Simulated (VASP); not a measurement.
Write the native input for VASP 6.6.1 that does the following.

```yaml
Task: relaxation of the atoms
Functional: PBE
Dispersion: D3(BJ)
Potentials_or_basis: VASP PAW PBE potentials, release 64 (C, O)
Cutoff: 520 eV
k_mesh: 3 × 3 × 2, shifted
Occupations: gaussian, width 0.01 eV
Spin: no spin polarisation
Dipole_correction: no
Further_INCAR_settings: LREAL = Auto; ALGO = Normal; EDIFF = 1e-06; IBRION = 2; EDIFFG = -0.025; NSW = 65
```

The structure of C18O (a cell with a defect) lies in POSCAR:

```
C18O
1.0
   -0.7330683218      3.6973851339     -3.3702827544
   -0.7330683218     -3.6973851339     -3.3702827544
   -5.6709571532      0.0000000000      3.4026574365
C O
18 1
Direct
    0.3888381359      0.7221714692      0.1111236645
    0.3888381359      0.3888381359      0.7777903311
    0.0555048025      0.0555048025      0.1111236645
    0.3888381359      0.0555048025      0.4444569978
    0.0555048025      0.7221714692      0.7777903311
    0.7221714692      0.3888381359      0.1111236645
    0.0555048025      0.3888381359      0.4444569978
    0.7221714692      0.0555048025      0.7777903311
    0.7221714692      0.7221714692      0.4444569978
    0.2778285308      0.6111618641      0.8888763355
    0.2778285308      0.2778285308      0.5555430022
    0.9444951975      0.9444951975      0.8888763355
    0.2778285308      0.9444951975      0.2222096689
    0.9444951975      0.6111618641      0.5555430022
    0.6111618641      0.2778285308      0.8888763355
    0.9444951975      0.2778285308      0.2222096689
    0.6111618641      0.9444951975      0.5555430022
    0.6111618641      0.6111618641      0.2222096689
    0.7291666667      0.6736111111      0.9652777778
```

This cell differs from its parent crystal: with an interstitial atom.

The input as run:

INCAR

```
SYSTEM = C18O
ALGO = Normal ; EDIFF = 1E-6
EDIFFG = -0.025 ; ENCUT = 520
GGA = PE ; IBRION = 2
ISIF = 2 ; ISMEAR = 0
IVDW = 12 ; LASPH = .TRUE.
LCHARG = .FALSE. ; LREAL = Auto
LWAVE = .FALSE. ; NELM = 80
NSW = 65 ; PREC = Accurate
SIGMA = 0.01
```

KPOINTS

```
Automatic mesh
0
Gamma
  3 3 2
  0 0 0.5
```

Potentials or basis: VASP PAW PBE potentials, release 64 (C, O).

Command:

```console
$ cat potpaw_PBE.64/C/POTCAR potpaw_PBE.64/O/POTCAR > POTCAR
$ mpirun -np 1 vasp_std > vasp.out
```

Results of the run:

The energy gained by relaxing is 161.9 meV/atom. The ionic steps are 59 and the pressure after relaxing is 6.6 GPa. The largest force after relaxing is 0.021 eV/Å, the band gap on the k mesh is 0.30 eV and the dispersion energy per atom is -0.154 eV.

Caveat: the k points lie up to 0.50 Å⁻¹ apart; the cell differs from its parent crystal (with an interstitial atom).

Run time: 74 min on 1 thread of Intel(R) Xeon(R) Platinum 8259CL CPU @ 2.50GHz (Skylake/Cascade Lake), on a shared host, peak memory 0.31 GiB.
